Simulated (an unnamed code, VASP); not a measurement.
## SiO2 in VASP and in the unnamed code

```
Si O
1.0
     5.06052    0.00000    0.00000
    -2.53026    4.38254    0.00000
     0.00000    0.00000    5.54135
Si O
3 6
Direct
  0.00000 0.50000 0.33333
  0.50000 0.50000 0.66667
  0.50000 0.00000 0.00000
  0.58279 0.79139 0.83333
  0.79139 0.58279 0.50000
  0.79139 0.20861 0.16667
  0.41721 0.20861 0.83333
  0.20861 0.41721 0.50000
  0.20861 0.79139 0.16667
```

Alike in both runs: task relaxation of cell and atoms; functional PBE; k mesh 3 × 3 × 4; occupations gaussian, width 0.02 eV; no spin polarisation.

|  | VASP | unnamed code |
| --- | --- | --- |
| version | VASP 6.6.1 | unnamed code |
| potentials or method | VASP PAW PBE potentials, release 64 (Si, O) | scalar-relativistic, plane waves, PAW |
| plane-wave cutoff (eV) | 600 | 420 |
| valence electrons in the cell | 48 | 48 |

VASP gave:

```
gap on the k mesh at the Fermi level, each at its own relaxed structure (eV)  : 5.56
relaxed volume (Å³/atom)                                                      : 14.00
relaxed length of the cell vector where the two differ most in proportion (Å) : 5.103
```

Task: Estimate the unnamed code's values.

Result: gap on the k mesh at the Fermi level, each at its own relaxed structure (eV): 5.55; relaxed volume (Å³/atom): 14.01; relaxed length of the cell vector where the two differ most in proportion (Å): 5.105.

The k mesh is coarse, so the values compare programs but aren't converged.

Run times:

- unnamed code: 14 s of wall time on 2 threads of an Intel Xeon Platinum 8259CL (Skylake/Cascade Lake), started by `dft run input.yaml --threads 2 --pin off --max-ram 5120MiB --backend cpu --events-out ev --progress --plain --runs-dir out`.

Each run was timed once on a shared host, so it is rough. The unnamed code's time covers its whole relaxation, of 7 steps. The unnamed code was a development build. These times show the scale of the cost.
